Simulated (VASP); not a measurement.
# WSe2 in VASP: single point with PBEsol+D3(BJ)

Aim: the single point of WSe2 with PBEsol+D3(BJ).

Program: VASP 6.6.1. These are calculated values, not measurements. Logs are shortened: lines on timing, memory, paths and dates and some standing lists are left out, and cuts for length are marked.

**1. The cell of the first run**

The cell holds a slab with vacuum, 3 atoms: a = 3.208 Å, b = 3.208 Å, c = 24.760 Å, α = 90.00°, β = 90.00°, γ = 120.00°.

**2. Single point, PBEsol+D3(BJ)**

INCAR

```
ALGO = Normal
DIPOL = 0.5 0.5 0.375
EDIFF = 1E-6
ENCUT = 400
GGA = PS
GGA_COMPAT = F
IDIPOL = 3
ISIF = 2
ISMEAR = 0
IVDW = 12
LASPH = T
LCHARG = F
LDIPOL = T
LREAL = F
LWAVE = F
NBANDS = 20
NELM = 120
NELMDL = -8
PREC = Accurate
SIGMA = 0.04
```

KPOINTS

```
k-points
0
Gamma
  12 12 1
```

POSCAR

```
WSe2
1.0
    3.2080239989      0.0000000000      0.0000000000
   -1.6040119995      2.7782302790      0.0000000000
    0.0000000000      0.0000000000     24.7600000000
Se W
2 1
Direct
    0.6666666667      0.3333333333      0.3069091847
    0.6666666667      0.3333333333      0.4435208027
    0.3333333333      0.6666666667      0.3752965950
```

Potentials or basis: VASP PAW PBE potentials, release 64 (Se, W_sv).

Started as:

```console
> cat potpaw_PBE.64/Se/POTCAR potpaw_PBE.64/W_sv/POTCAR > POTCAR
> mpirun -np 1 vasp_std > vasp.out
```

OUTCAR:

```text
EDIFF = 1E-6
   ENCUT = 400
   GGA = PS
   ISIF = 2
   ISMEAR = 0
   IVDW = 12
   LASPH = T
   LREAL = F
   NELM = 120
   NELMDL = -8
   PREC = Accurate
 IVDW          = 12

 ion  position               nearest neighbor table
   1  0.667  0.333  0.307-   3 2.51   3 2.51   3 2.51
   2  0.667  0.333  0.444-   3 2.51   3 2.51   3 2.51
   3  0.333  0.667  0.375-   2 2.51   2 2.51   2 2.51   1 2.51   1 2.51   1 2.51

  LATTYP: Found a hexagonal cell.
 ALAT       =     3.2080239989
 C/A-ratio  =     7.7181467497

  Lattice vectors:

 A1 = (   3.2080239989,   0.0000000000,   0.0000000000)
 A2 = (  -1.6040119995,   2.7782302790,   0.0000000000)
 A3 = (   0.0000000000,   0.0000000000,  24.7600000000)

Analysis of symmetry for initial positions (statically):
=====================================================================
 Subroutine PRICEL returns:
 Original cell was already a primitive cell.

 Routine SETGRP: Setting up the symmetry group for a
 hexagonal supercell.

 Subroutine GETGRP returns: Found  6 space group operations
 (whereof  6 operations were pure point group operations)
 out of a pool of 24 trial point group operations.

The static configuration has the point symmetry C_3v.

Analysis of symmetry for dynamics (positions and initial velocities):
=====================================================================
 Subroutine PRICEL returns:
 Original cell was already a primitive cell.

 Routine SETGRP: Setting up the symmetry group for a
 hexagonal supercell.

 Subroutine GETGRP returns: Found  6 space group operations
 (whereof  6 operations were pure point group operations)
 out of a pool of 24 trial point group operations.

The dynamic configuration has the point symmetry C_3v.

 Subroutine INISYM returns: Found  6 space group operations
 (whereof  6 operations are pure point group operations),
 and found     1 'primitive' translations

----------------------------------------------------------------------------------------

                                     Primitive cell

  volume of cell :     220.6767

  direct lattice vectors                    reciprocal lattice vectors
     3.208023999  0.000000000  0.000000000     0.311718366  0.179970683  0.000000000
    -1.604011999  2.778230279  0.000000000     0.000000000  0.359941365  0.000000000
     0.000000000  0.000000000 24.760000000     0.000000000  0.000000000  0.040387722

  length of vectors
     3.208023999  3.208023999 24.760000000     0.359941365  0.359941365  0.040387722

  position of ions in fractional coordinates (direct lattice)
     0.666666667  0.333333333  0.306909185
     0.666666667  0.333333333  0.443520803
     0.333333333  0.666666667  0.375296595

  ion indices of the primitive-cell ions
   primitive index   ion index
                 1           1
                 2           2
                 3           3

----------------------------------------------------------------------------------------

 KPOINTS: k-points

Automatic generation of k-mesh.
 Grid dimensions read from file:
 generate k-points for:   12   12    1

 Generating k-lattice:

  Cartesian coordinates                     Fractional coordinates (reciprocal lattice)
     0.025976531  0.014997557  0.000000000     0.083333333  0.000000000  0.000000000
     0.000000000  0.029995114  0.000000000     0.000000000  0.083333333  0.000000000
     0.000000000  0.000000000  0.040387722     0.000000000  0.000000000  1.000000000

  Length of vectors
     0.029995114  0.029995114  0.040387722

  Shift w.r.t. Gamma in fractional coordinates (k-lattice)
     0.000000000  0.000000000  0.000000000

 Subroutine IBZKPT returns following result:
 ===========================================

 Found     19 irreducible k-points:

 Following reciprocal coordinates:
            Coordinates               Weight
  0.000000  0.000000  0.000000      1.000000
  0.083333  0.000000  0.000000      6.000000
  0.166667  0.000000  0.000000      6.000000
  0.250000  0.000000  0.000000      6.000000
  0.333333 -0.000000  0.000000      6.000000
  0.416667  0.000000  0.000000      6.000000
[... 11 lines left out ...]
  0.333333  0.250000  0.000000     12.000000
  0.333333  0.333333  0.000000      2.000000
   k-points           NKPTS =     19   k-points in BZ     NKDIM =     19   number of bands    NBANDS=     20
   number of dos      NEDOS =    301   number of ions     NIONS =      3
   total plane-waves  NPLWV =  93312
   dimension x,y,z NGX =    24 NGY =   24 NGZ =  162
   dimension x,y,z NGXF=    48 NGYF=   48 NGZF=  324
   ions per type =               2   1
   NGX,Y,Z   is equivalent  to a cutoff of  12.44, 12.44, 10.88 a.u.
   NGXF,Y,Z  is equivalent  to a cutoff of  24.87, 24.87, 21.75 a.u.
 SYSTEM =  unknown system
   PREC   = accura    normal or accurate (medium, high low for compatibility)
   ISTART =      0    job   : 0-new  1-cont  2-samecut
   ICHARG =      2    charge: 1-file 2-atom 10-const
   ISPIN  =      1    spin polarized calculation?
   LNONCOLLINEAR =      F non collinear calculations
   LSORBIT =      F    spin-orbit coupling
   LASPH  =      T    aspherical Exc in radial PAW
   ENCUT  =  400.0 eV  29.40 Ry    5.42 a.u.   5.23  5.23 40.38*2*pi/ulx,y,z
   NELM   =    120;   NELMIN=  2; NELMDL= -8     # of ELM steps
   EDIFF  = 0.1E-05   stopping-criterion for ELM
   LREAL  =      F    real-space projection
   EDIFFG = 0.1E-04   stopping-criterion for IOM
   NSW    =      0    number of steps for IOM
   IBRION =     -1    ionic relax: 0-MD 1-quasi-New 2-CG
   NFREE  =      0    steps in history (QN), initial steepest desc. (CG)
   ISIF   =      2    stress and relaxation
   ISYM   =      2    0-nonsym 1-usesym 2-fastsym
   POTIM  = 0.5000    time-step for ionic-motion
   TEBEG  =    0.0;   TEEND  =   0.0 temperature during run
   PSTRESS=    0.0 pullay stress
   NELECT =      26.0000    total number of electrons
   NUPDOWN=      -1.0000    fix difference up-down
   EMIN   =  10.00;   EMAX   =-10.00  energy-range for DOS
   EFERMI =   0.00;   METHOD = LEGACY
   ISMEAR =     0;   SIGMA  =   0.04  broadening in eV -4-tet -1-fermi 0-gaus
   EFERMI_NEDOS =   21; number of points for ismear=-14 and -15
   IALGO  =     38    algorithm
   IMIX   =      4    mixing-type and parameters
     AMIX     =   0.40;   BMIX     =  1.00
     AMIX_MAG =   1.60;   BMIX_MAG =  1.00
  volume/ion in A,a.u.               =      73.56       496.40
  Fermi-wavevector in a.u.,A,eV,Ry     =   0.802565  1.516629  8.763666  0.644111
  Thomas-Fermi vector in A             =   1.910267
   LORBIT       =      0    0 simple, 1 ext, 2 COOP (PROOUT), +10 PAW based schemes
   GGA     = PS    functional components
   LHFCALC =     F    Hartree Fock is set to
   AEXX    =    0.0000 exact exchange contribution
   IVDW    =    12    specifies the selected vdW correction
   LEPSILON=     F    determine dielectric tensor
   LRPA    =     F    only Hartree local field effects (RPA)
 non-spin polarized calculation
 Gauss-broadening in eV      SIGMA  =   0.04
  energy-cutoff  :      400.00
  volume of cell :      220.68
 maximum number of plane-waves:      4032
 NGX is ok and might be reduce to    24
   NGX = 11   NGY = 11   NGZ = 81

 dipolmoment           0.000000      0.000000     -0.000000 electrons x Angstroem

 number of electron      26.0000006 magnetization

 dipolmoment           0.000000      0.000000      0.000187 electrons x Angstroem

 Free energy of the ion-electron system (eV)
  ---------------------------------------------------
  ext. energy  EPLUGINS =         0.00000000
  ---------------------------------------------------
  free energy    TOTEN  =       -23.19654814 eV

  energy without entropy =      -23.19654814  energy(sigma->0) =      -23.19654814

 E-fermi :  -1.8592     XC(G=0):  -3.3437

 val. band max:       -2.0748235733   @ k =   0.3333   0.3333   0.0000
 cond. band min:      -0.4759527445   @ k =   0.1667   0.1667   0.0000
 fundamental gap:      1.5988708288
 Fermi energy:        -1.8592124263

 k-point     1 :       0.0000    0.0000    0.0000
  band No.  band energies     occupation
      1     -75.9397      2.00000
      2     -40.2550      2.00000
      3     -40.0359      2.00000
      4     -40.0359      2.00000
      5     -17.1805      2.00000
      6     -15.8882      2.00000
[... 12 lines left out ...]
     19       2.6916      0.00000
     20       3.1094      0.00000

 k-point     2 :       0.0833    0.0000    0.0000
  band No.  band energies     occupation
      1     -75.9386      2.00000
      2     -40.2510      2.00000
      3     -40.0569      2.00000
      4     -40.0407      2.00000
      5     -17.0637      2.00000
      6     -15.8272      2.00000
[... 12 lines left out ...]
     19       2.8390      0.00000
     20       3.2957      0.00000

 k-point     3 :       0.1667    0.0000    0.0000
  band No.  band energies     occupation
      1     -75.9359      2.00000
      2     -40.2399      2.00000
      3     -40.1138      2.00000
      4     -40.0540      2.00000
      5     -16.7276      2.00000
      6     -15.6521      2.00000
[... 12 lines left out ...]
     19       3.2556      0.00000
     20       3.7190      0.00000

 k-point     4 :       0.2500    0.0000    0.0000
  band No.  band energies     occupation
      1     -75.9321      2.00000
      2     -40.2248      2.00000
      3     -40.1907      2.00000
      4     -40.0721      2.00000
      5     -16.2177      2.00000
      6     -15.3888      2.00000
[... 12 lines left out ...]
     19       3.8987      0.00000
     20       4.3484      0.00000

 k-point     5 :       0.3333   -0.0000    0.0000
  band No.  band energies     occupation
      1     -75.9283      2.00000
      2     -40.2666      2.00000
      3     -40.2097      2.00000
      4     -40.0902      2.00000
      5     -15.6217      2.00000
      6     -15.0892      2.00000
[... 12 lines left out ...]
     19       4.6143      0.00000
     20       4.7241      0.00000

 k-point     6 :       0.4167    0.0000    0.0000
  band No.  band energies     occupation
      1     -75.9256      2.00000
      2     -40.3215      2.00000
      3     -40.1986      2.00000
      4     -40.1033      2.00000
      5     -15.0971      2.00000
      6     -14.8386      2.00000
[... 12 lines left out ...]
     19       4.8875      0.00000
     20       4.9128      0.00000

 k-point     7 :       0.5000    0.0000    0.0000
  band No.  band energies     occupation
      1     -75.9245      2.00000
      2     -40.3414      2.00000
      3     -40.1945      2.00000
      4     -40.1081      2.00000
      5     -14.8761      2.00000
      6     -14.7382      2.00000
[... 12 lines left out ...]
     19       5.0172      0.00000
     20       5.1188      0.00000
[... 162 lines left out ...]
 k-point    15 :       0.3333    0.1667    0.0000
  band No.  band energies     occupation
      1     -75.9245      2.00000
      2     -40.3032      2.00000
      3     -40.1945      2.00000
      4     -40.1476      2.00000
      5     -14.9161      2.00000
      6     -14.7328      2.00000
[... 12 lines left out ...]
     19       5.6014      0.00000
     20       5.8347      0.00000

 k-point    16 :       0.4167    0.1667    0.0000
  band No.  band energies     occupation
      1     -75.9237      2.00000
      2     -40.3164      2.00000
      3     -40.1910      2.00000
      4     -40.1560      2.00000
      5     -14.7212      2.00000
      6     -14.6399      2.00000
[... 12 lines left out ...]
     19       6.0618      0.00000
     20       6.3292      0.00000

 k-point    17 :       0.2500    0.2500    0.0000
  band No.  band energies     occupation
      1     -75.9245      2.00000
      2     -40.2851      2.00000
      3     -40.1945      2.00000
      4     -40.1662      2.00000
      5     -14.9291      2.00000
      6     -14.7310      2.00000
[... 12 lines left out ...]
     19       5.4816      0.00000
     20       5.8616      0.00000

 k-point    18 :       0.3333    0.2500    0.0000
  band No.  band energies     occupation
      1     -75.9232      2.00000
      2     -40.2886      2.00000
      3     -40.1970      2.00000
      4     -40.1890      2.00000
      5     -14.6314      2.00000
      6     -14.5804      2.00000
[... 12 lines left out ...]
     19       5.2322      0.00000
     20       6.4364      0.00000

 k-point    19 :       0.3333    0.3333    0.0000
  band No.  band energies     occupation
      1     -75.9227      2.00000
      2     -40.2640      2.00000
      3     -40.2345      2.00000
      4     -40.1870      2.00000
      5     -14.5268      2.00000
      6     -14.5177      2.00000
[... 12 lines left out ...]
     19       4.6648      0.00000
     20       6.6549      0.00000

------------------------ aborting loop because EDIFF is reached ----------------------------------------

 vacuum level on the upper side and lower side of the slab       (xc-potential included)        -0.007        -0.011

 Edisp (eV)   -0.89309

 E8    (eV) :    -0.6228

  FORCE on cell =-STRESS in cart. coord.  units (eV):
  Direction    XX          YY          ZZ          XY          YZ          ZX
  --------------------------------------------------------------------------------------
  -------------------------------------------------------------------------------------
  Total       1.10176     1.10176     0.32706    -0.00000     0.00000    -0.00000
  in kB       7.99909     7.99909     2.37458    -0.00000     0.00000    -0.00000
  external pressure =        6.12 kB  Pullay stress =        0.00 kB

 VOLUME and BASIS-vectors are now :
 -----------------------------------------------------------------------------
  energy-cutoff  :      400.00
  volume of cell :      220.68
      direct lattice vectors                 reciprocal lattice vectors
     3.208023999  0.000000000  0.000000000     0.311718366  0.179970683  0.000000000
    -1.604011999  2.778230279  0.000000000     0.000000000  0.359941365  0.000000000
     0.000000000  0.000000000 24.760000000     0.000000000  0.000000000  0.040387722

 POSITION                                       TOTAL-FORCE (eV/Angst)
 -----------------------------------------------------------------------------------
      1.60401      0.92608      7.59907        -0.000000      0.000000     -0.074518
      1.60401      0.92608     10.98158        -0.000000      0.000000      0.137910
     -0.00000      1.85215      9.29234         0.000000     -0.000000     -0.063391
 -----------------------------------------------------------------------------------
    total drift:                                0.000000     -0.000000     -0.000242

  FREE ENERGIE OF THE ION-ELECTRON SYSTEM (eV)
  ---------------------------------------------------
  free  energy   TOTEN  =       -24.0896343028 eV

  energy  without entropy=      -24.0896343028  energy(sigma->0) =      -24.08963430

 vacuum level on the upper side and lower side of the slab         2.997         2.993
```

It took 1.8 min on 1 thread of Intel Xeon Platinum 8259CL at 2.50GHz (Skylake/Cascade Lake), shared host; peak memory 0.31 GiB.

What came out:

```yaml
Free_energy: -24.0896 eV
Largest_force: 0.138 eV/Å
Band_gap_on_the_k_mesh: 1.60 eV (least direct gap 1.96 eV)
Dispersion_energy_per_atom: -0.298 eV
```

Forces on the atoms (eV/Å):
```
Se   0.000  0.000 -0.075
Se   0.000  0.000  0.138
W    0.000  0.000 -0.063
```

Caveat: the PAW data sets were made with another functional, which shifts forces and pressure a little; spin-orbit coupling is left out, which moves the levels of the heavy elements.
